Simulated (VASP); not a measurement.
# Ni (P6/mmm) in VASP: a series of runs

The runs below take Ni through single point, with PBEsol.

Everything below comes from runs of VASP 6.6.1. Logs are shortened: lines on timing, memory, paths and dates and some standing lists are left out, and cuts for length are marked.

### 1 The cell of the first run

It takes space group P6/mmm (No. 191, hexagonal). Conventional cell: a = 3.982 Å, b = 3.982 Å, c = 2.395 Å, α = 90.00°, β = 90.00°, γ = 120.00°. Within 3.2 Å of Ni (site symmetry 6/mmm) lie 14 Ni at 2.40 to 2.59 Å. Ni (site symmetry -6m2) has 11 Ni at 2.30 to 2.59 Å within 3.0 Å.

### 2 Single point, PBEsol (volume scaled by 1.04)

INCAR reads:

```
SYSTEM = Ni
PREC = Accurate ; ENCUT = 520
EDIFF = 1E-7 ; ISMEAR = -1
SIGMA = 0.1 ; LREAL = .FALSE.
LASPH = .TRUE. ; NELM = 100
ALGO = Normal ; ISIF = 2
LWAVE = .FALSE. ; LCHARG = .FALSE.
GGA = PS ; NBANDS = 22
```

KPOINTS reads:

```
regular mesh
0
G
  10 10 15
  0 0 0
```

POSCAR reads:

```
Ni
1.0
    3.9824903096      0.0000000000      0.0000000000
   -1.9912451548      3.4489377785      0.0000000000
    0.0000000000      0.0000000000      2.3951558179
Ni
3
Direct
    1.0000000000      1.0000000000      0.0000000000
    0.3333333333      0.6666666667      0.5000000000
    0.6666666667      0.3333333333      0.5000000000
```

Potentials or basis: VASP PAW PBE potentials, release 64 (Ni).

Run with:

```
> cat potpaw_PBE.64/Ni/POTCAR > POTCAR
> mpirun -np 1 vasp_std > vasp.out
```

OUTCAR:

```text
SYSTEM = Ni
   PREC = Accurate
   ENCUT = 520
   EDIFF = 1E-7
   ISMEAR = -1
   LREAL = .FALSE.
   LASPH = .TRUE.
   NELM = 100
   ISIF = 2
   GGA = PS

 ion  position               nearest neighbor table
   1  0.000  0.000  0.000-   2 2.59   3 2.59   2 2.59   3 2.59   3 2.59   3 2.59   2 2.59   2 2.59
                             3 2.59   3 2.59   2 2.59   2 2.59
   2  0.333  0.667  0.500-   3 2.30   3 2.30   3 2.30   1 2.59   1 2.59   1 2.59   1 2.59   1 2.59
                             1 2.59
   3  0.667  0.333  0.500-   2 2.30   2 2.30   2 2.30   1 2.59   1 2.59   1 2.59   1 2.59   1 2.59
                             1 2.59

  LATTYP: Found a hexagonal cell.
 ALAT       =     3.9824903096
 C/A-ratio  =     0.6014216311

  Lattice vectors:

 A1 = (   3.9824903096,   0.0000000000,   0.0000000000)
 A2 = (  -1.9912451548,   3.4489377785,   0.0000000000)
 A3 = (   0.0000000000,   0.0000000000,   2.3951558179)

Analysis of symmetry for initial positions (statically):
=====================================================================
 Subroutine PRICEL returns:
 Original cell was already a primitive cell.

 Routine SETGRP: Setting up the symmetry group for a
 hexagonal supercell.

 Subroutine GETGRP returns: Found 24 space group operations
 (whereof 24 operations were pure point group operations)
 out of a pool of 24 trial point group operations.

The static configuration has the point symmetry D_6h.

Analysis of symmetry for dynamics (positions and initial velocities):
=====================================================================
 Subroutine PRICEL returns:
 Original cell was already a primitive cell.

 Routine SETGRP: Setting up the symmetry group for a
 hexagonal supercell.

 Subroutine GETGRP returns: Found 24 space group operations
 (whereof 24 operations were pure point group operations)
 out of a pool of 24 trial point group operations.

The dynamic configuration has the point symmetry D_6h.

 Subroutine INISYM returns: Found 24 space group operations
 (whereof 24 operations are pure point group operations),
 and found     1 'primitive' translations

----------------------------------------------------------------------------------------

                                     Primitive cell

  volume of cell :      32.8983

  direct lattice vectors                    reciprocal lattice vectors
     3.982490310  0.000000000  0.000000000     0.251099167  0.144972172  0.000000000
    -1.991245155  3.448937778  0.000000000     0.000000000  0.289944344  0.000000000
     0.000000000  0.000000000  2.395155818     0.000000000  0.000000000  0.417509371

  length of vectors
     3.982490310  3.982490310  2.395155818     0.289944344  0.289944344  0.417509371

  position of ions in fractional coordinates (direct lattice)
     0.000000000  0.000000000  0.000000000
     0.333333333  0.666666667  0.500000000
     0.666666667  0.333333333  0.500000000

  ion indices of the primitive-cell ions
   primitive index   ion index
                 1           1
                 2           2
                 3           3

----------------------------------------------------------------------------------------

 KPOINTS: regular mesh

Automatic generation of k-mesh.
 Grid dimensions read from file:
 generate k-points for:   10   10   15

 Generating k-lattice:

  Cartesian coordinates                     Fractional coordinates (reciprocal lattice)
     0.025109917  0.014497217  0.000000000     0.100000000 -0.000000000  0.000000000
     0.000000000  0.028994434  0.000000000     0.000000000  0.100000000  0.000000000
     0.000000000  0.000000000  0.027833958     0.000000000  0.000000000  0.066666667

  Length of vectors
     0.028994434  0.028994434  0.027833958

  Shift w.r.t. Gamma in fractional coordinates (k-lattice)
     0.000000000  0.000000000  0.000000000

 Subroutine IBZKPT returns following result:
 ===========================================

 Found    112 irreducible k-points:

 Following reciprocal coordinates:
            Coordinates               Weight
  0.000000  0.000000  0.000000      1.000000
  0.100000  0.000000  0.000000      6.000000
  0.200000  0.000000  0.000000      6.000000
  0.300000 -0.000000  0.000000      6.000000
  0.400000  0.000000  0.000000      6.000000
  0.500000  0.000000  0.000000      3.000000
[... 16 lines left out ...]
  0.300000  0.100000  0.066667     24.000000
  0.400000  0.100000  0.066667     24.000000
 [... further k-points ...]
   k-points           NKPTS =    112   k-points in BZ     NKDIM =    112   number of bands    NBANDS=     22
   number of dos      NEDOS =    301   number of ions     NIONS =      3
   total plane-waves  NPLWV =  16200
   dimension x,y,z NGX =    30 NGY =   30 NGZ =   18
   dimension x,y,z NGXF=    60 NGYF=   60 NGZF=   36
   ions per type =               3
   NGX,Y,Z   is equivalent  to a cutoff of  12.52, 12.52, 12.49 a.u.
   NGXF,Y,Z  is equivalent  to a cutoff of  25.05, 25.05, 24.99 a.u.
[... 69 lines left out ...]
      3       6.2134      2.00000
      4       6.2134      2.00000
      5       6.2331      2.00000
      6       6.2331      2.00000
[... 14 lines left out ...]
     21      17.4111      0.00000
     22      17.5323      0.00000

 k-point     2 :       0.1000    0.0000    0.0000
  band No.  band energies     occupation
      1       0.2150      2.00000
      2       5.0964      2.00000
      3       5.8661      2.00000
      4       6.0511      2.00000
      5       6.1736      2.00000
      6       6.5093      2.00000
[... 14 lines left out ...]
     21      18.0836      0.00000
     22      18.6585      0.00000

 k-point     3 :       0.2000    0.0000    0.0000
  band No.  band energies     occupation
      1       0.6168      2.00000
      2       5.0286      2.00000
      3       5.4982      2.00000
      4       5.9047      2.00000
      5       5.9927      2.00000
      6       6.5472      2.00000
[... 14 lines left out ...]
     21      19.3453      0.00000
     22      21.1081      0.00000

 k-point     4 :       0.3000   -0.0000    0.0000
  band No.  band energies     occupation
      1       1.2646      2.00000
      2       4.7485      2.00000
      3       5.0521      2.00000
      4       5.7909      2.00000
      5       6.0261      2.00000
      6       6.4644      2.00000
[... 14 lines left out ...]
     21      21.0264      0.00000
     22      23.8336      0.00000

 k-point     5 :       0.4000    0.0000    0.0000
  band No.  band energies     occupation
      1       2.1190      2.00000
      2       4.0938      2.00000
      3       4.6472      2.00000
      4       5.9214      2.00000
      5       6.1108      2.00000
      6       6.3113      2.00000
[... 14 lines left out ...]
     21      23.0558      0.00000
     22      26.4984      0.00000

 k-point     6 :       0.5000    0.0000    0.0000
  band No.  band energies     occupation
      1       3.0675      2.00000
      2       3.1497      2.00000
      3       4.5446      2.00000
      4       6.1117      2.00000
      5       6.1249      2.00000
      6       6.1633      2.00000
[... 14 lines left out ...]
     21      24.6075      0.00000
     22      25.3402      0.00000

 k-point     7 :       0.1000    0.1000    0.0000
  band No.  band energies     occupation
      1       0.4839      2.00000
      2       5.0664      2.00000
      3       5.6162      2.00000
      4       5.7807      2.00000
      5       6.2693      2.00000
      6       6.4972      2.00000
[... 324 lines left out ...]
      6       6.1816      2.00000
[... 14 lines left out ...]
     21      24.7115      0.00000
     22      25.3839      0.00000

 k-point    21 :       0.1000    0.1000    0.0667
  band No.  band energies     occupation
      1       0.6063      2.00000
      2       5.1458      2.00000
      3       5.6411      2.00000
      4       5.7741      2.00000
      5       6.3004      2.00000
      6       6.4506      2.00000
[... 14 lines left out ...]
     21      19.9987      0.00000
     22      20.0542      0.00000

 k-point    22 :       0.2000    0.1000    0.0667
  band No.  band energies     occupation
      1       1.1273      2.00000
      2       4.9486      2.00000
      3       5.2793      2.00000
      4       5.7408      2.00000
      5       6.1996      2.00000
      6       6.5563      2.00000
[... 14 lines left out ...]
     21      21.6466      0.00000
     22      22.6718      0.00000

 k-point    23 :       0.3000    0.1000    0.0667
  band No.  band energies     occupation
      1       1.8715      2.00000
      2       4.5404      2.00000
      3       4.8314      2.00000
      4       5.8701      2.00000
      5       6.1612      2.00000
      6       6.4698      2.00000
[... 14 lines left out ...]
     21      23.5329      0.00000
     22      25.4201      0.00000

 k-point    24 :       0.4000    0.1000    0.0667
  band No.  band energies     occupation
      1       2.7788      2.00000
      2       3.7449      2.00000
      3       4.6018      2.00000
      4       6.0669      2.00000
      5       6.1852      2.00000
      6       6.2964      2.00000
[... 14 lines left out ...]
     21      24.6225      0.00000
     22      25.6359      0.00000

 [... further k-points ...]
[... 5 lines left out ...]
  --------------------------------------------------------------------------------------
  -------------------------------------------------------------------------------------
  Total       -1.6084860     -1.6084860     -1.6002200      0.0000000     -0.0000000     -0.0000000
  in kB      -78.3346688    -78.3346688    -77.9321085      0.0000000     -0.0000000     -0.0000000
  external PRESSURE =     -78.2004820 kB  Pullay stress =       0.0000000 kB

 VOLUME and BASIS-vectors are now :
 -----------------------------------------------------------------------------
  energy-cutoff  :      520.00
  volume of cell :       32.90
      direct lattice vectors                 reciprocal lattice vectors
     3.982490310  0.000000000  0.000000000     0.251099167  0.144972172  0.000000000
    -1.991245155  3.448937778  0.000000000     0.000000000  0.289944344  0.000000000
     0.000000000  0.000000000  2.395155818     0.000000000  0.000000000  0.417509371

 POSITION                                       TOTAL-FORCE (eV/Angst)
 -----------------------------------------------------------------------------------
      0.00000      0.00000      0.00000        -0.000000     -0.000000      0.000000
     -0.00000      2.29929      1.19758        -0.000000      0.000000     -0.000000
      1.99125      1.14965      1.19758         0.000000     -0.000000      0.000000
 -----------------------------------------------------------------------------------
    total drift:                               -0.000000      0.000000      0.000000

  FREE ENERGIE OF THE ION-ELECTRON SYSTEM (eV)
  ---------------------------------------------------
  free  energy   TOTEN  =       -18.0134792994 eV

  energy  without entropy=      -17.7544988730  energy(sigma->0) =      -17.88398909
```

Wall time 78 s (1 thread of Intel Xeon Platinum 8259CL at 2.50GHz (Skylake/Cascade Lake), shared host); peak memory 0.18 GiB.

Results:

- Free energy: -18.0135 eV
- Pressure: -7.8 GPa
- Band gap on the k mesh: zero (band 15 reaches 9.31 eV, above the bottom of band 16 at 8.76 eV)

Caveat: the cell differs from its parent crystal (volume scaled by 1.04); the PAW data sets were made with another functional, which shifts forces and pressure a little; the run has no spin polarisation. Spin polarisation is off, so any magnetic state and its effect on volume and gap are missing.

### 3 Single point, PBEsol (volume scaled by 1.08)

INCAR reads:

```
SYSTEM = Ni
  PREC = Accurate
  ENCUT = 520
  EDIFF = 1E-7
  ISMEAR = -1
  SIGMA = 0.1
  LREAL = .False.
  LASPH = .True.
  NELM = 80
  ALGO = Normal
  ISIF = 2
  LWAVE = .False.
  LCHARG = .True.
  GGA = PS
  LELF = .True.
  LVHAR = .True.
  NBANDS = 22
```

KPOINTS reads:

```
regular mesh
0
Gamma
  10 10 15
  0 0 0
```

POSCAR reads:

```
Ni
1.0
    4.0329069315      0.0000000000      0.0000000000
   -2.0164534658      3.4925998538      0.0000000000
    0.0000000000      0.0000000000      2.4254774649
Ni
3
Direct
    1.0000000000      1.0000000000      0.0000000000
    0.3333333333      0.6666666667      0.5000000000
    0.6666666667      0.3333333333      0.5000000000
```

Potentials or basis: VASP PAW PBE potentials, release 64 (Ni).

Run with:

```
> cat potpaw_PBE.64/Ni/POTCAR > POTCAR
> mpirun -np 1 vasp_std > vasp.out
```

Wall time 78 s (1 thread of Intel Xeon Platinum 8259CL at 2.50GHz (Skylake/Cascade Lake), shared host); peak memory 0.19 GiB.

The run converged. Its results:

- Free energy: -17.9265 eV
- Pressure: -14.0 GPa
- Band gap on the k mesh: zero (band 15 reaches 8.77 eV, above the bottom of band 16 at 8.24 eV)

Stress tensor (GPa, compression positive):
```
-14.06   0.00   0.00
  0.00 -14.06   0.00
  0.00   0.00 -13.77
```

Levels at points of the mesh, in eV from the Fermi level:
```
           k point  band 12  band 13  band 14  band 15  band 16  band 17  band 18  band 19  band 20  band 21
(0.00, 0.00, 0.00)    -0.98    -0.93    -0.93     0.06     0.06     6.10     6.10     6.10     6.10     8.15
(0.50, 0.00, 0.00)    -0.40    -0.22    -0.20    -0.19    -0.12     0.09     0.22     6.19    15.28    15.31
```

Caveat: the cell differs from its parent crystal (volume scaled by 1.08); the PAW data sets were made with another functional, which shifts forces and pressure a little; the run has no spin polarisation. Spin polarisation is off, so any magnetic state and its effect on volume and gap are missing.

### 4 Single point, PBEsol (volume scaled by 1.12)

INCAR reads:

```
  ALGO = Normal
  EDIFF = 1E-6
  ENCUT = 520
  GGA = PS
  ISIF = 2
  ISMEAR = -1
  LASPH = True
  LCHARG = True
  LELF = True
  LREAL = False
  LVHAR = True
  LWAVE = False
  NBANDS = 22
  NELM = 60
  PREC = Accurate
  SIGMA = 0.1
```

KPOINTS reads:

```
k-points
0
Gamma
  10 10 15
```

POSCAR reads:

```
Ni
1.0
    4.0820935709      0.0000000000      0.0000000000
   -2.0410467855      3.5351967331      0.0000000000
    0.0000000000      0.0000000000      2.4550593738
Ni
3
Direct
    1.0000000000      1.0000000000      0.0000000000
    0.3333333333      0.6666666667      0.5000000000
    0.6666666667      0.3333333333      0.5000000000
```

Run with:

```
> cat potpaw_PBE.64/Ni/POTCAR > POTCAR
> mpirun -np 1 vasp_std > vasp.out
```

Wall time 67 s (1 thread of Intel Xeon Platinum 8259CL at 2.50GHz (Skylake/Cascade Lake), shared host); peak memory 0.19 GiB.

The run converged. Its results:

- Free energy: -17.7963 eV
- Pressure: -18.8 GPa
- Band gap on the k mesh: zero (band 15 reaches 8.26 eV, above the bottom of band 16 at 7.76 eV)

Stress tensor (GPa, compression positive):
```
-18.94   0.00   0.00
  0.00 -18.94   0.00
  0.00   0.00 -18.44
```

Levels at points of the mesh, in eV from the Fermi level:
```
           k point  band 14  band 15  band 16  band 17  band 18  band 19
(0.00, 0.00, 0.00)    -0.88     0.05     0.05     5.94     5.94     5.95
(0.50, 0.00, 0.00)    -0.20    -0.19    -0.12     0.08     0.28     5.93
```

Caveat: the cell differs from its parent crystal (volume scaled by 1.12); the PAW data sets were made with another functional, which shifts forces and pressure a little; the run has no spin polarisation. Spin polarisation is off, so any magnetic state and its effect on volume and gap are missing.

### 5 Single point, PBEsol

This run uses another cell than the first one, of 10.54 Å³/atom, 0.962 times its volume.

INCAR reads:

```
SYSTEM = Ni
PREC = Accurate
ENCUT = 520
EDIFF = 1E-6
ISMEAR = -1
SIGMA = 0.1
LREAL = .False.
LASPH = .True.
NELM = 80
ALGO = Normal
ISIF = 2
LWAVE = .False.
LCHARG = .True.
GGA = PS
LELF = .True.
LVHAR = .True.
NBANDS = 22
```

KPOINTS reads:

```
Automatic mesh
0
Gamma
  12 12 17
  0 0 0
```

POSCAR reads:

```
Ni
1.0
    3.9307638014      0.0000000000      0.0000000000
   -1.9653819007      3.4041413083      0.0000000000
    0.0000000000      0.0000000000      2.3640463770
Ni
3
Direct
    1.0000000000      1.0000000000      0.0000000000
    0.3333333333      0.6666666667      0.5000000000
    0.6666666667      0.3333333333      0.5000000000
```

Run with:

```
> cat potpaw_PBE.64/Ni/POTCAR > POTCAR
> mpirun -np 1 vasp_std > vasp.out
```

Wall time 1.7 min (1 thread of Intel Xeon Platinum 8259CL at 2.50GHz (Skylake/Cascade Lake), shared host); peak memory 0.21 GiB.

It converged, with:

- Free energy: -18.0459 eV
- Pressure: 0.0 GPa
- Band gap on the k mesh: zero (band 15 reaches 9.92 eV, above the bottom of band 16 at 9.31 eV)

Stress tensor (GPa, compression positive):
```
 0.10  0.00  0.00
 0.00  0.10  0.00
 0.00  0.00 -0.15
```

Levels at points of the mesh, in eV from the Fermi level:
```
           k point  band 12  band 13  band 14  band 15  band 16  band 17  band 18  band 19  band 20  band 21
(0.00, 0.00, 0.00)    -1.09    -1.03    -1.03     0.08     0.08     6.44     6.44     6.45     6.45     8.83
(0.50, 0.00, 0.00)    -0.44    -0.24    -0.22    -0.20    -0.13     0.10     0.11     6.75    15.99    16.06
```

Caveat: the PAW data sets were made with another functional, which shifts forces and pressure a little; the run has no spin polarisation.

### 6 Summary

| cell | k mesh | gap on the mesh (eV) | pressure (GPa) |
| --- | --- | --- | --- |
| a = 3.982, b = 3.982, c = 2.395 Å, angles 90.0, 90.0, 120.0°, 3 atoms | 10 × 10 × 15 | none | -7.8 |
| a = 4.033, b = 4.033, c = 2.425 Å, angles 90.0, 90.0, 120.0°, 3 atoms | 10 × 10 × 15 | none | -14.0 |
| a = 4.082, b = 4.082, c = 2.455 Å, angles 90.0, 90.0, 120.0°, 3 atoms | 10 × 10 × 15 | none | -18.8 |
| a = 3.931, b = 3.931, c = 2.364 Å, angles 90.0, 90.0, 120.0°, 3 atoms | 12 × 12 × 17 | none | 0.0 |

Alike in all rows: task single point; level PBEsol; potentials or basis VASP PAW PBE potentials, release 64 (Ni); no spin polarisation; cutoff (eV) 520; smearing fermi-dirac 0.1 eV.

Caveats: the PAW data sets were made with another functional, which shifts forces and pressure a little; the run has no spin polarisation.

Absolute energies hang on the potentials; compare differences alone.
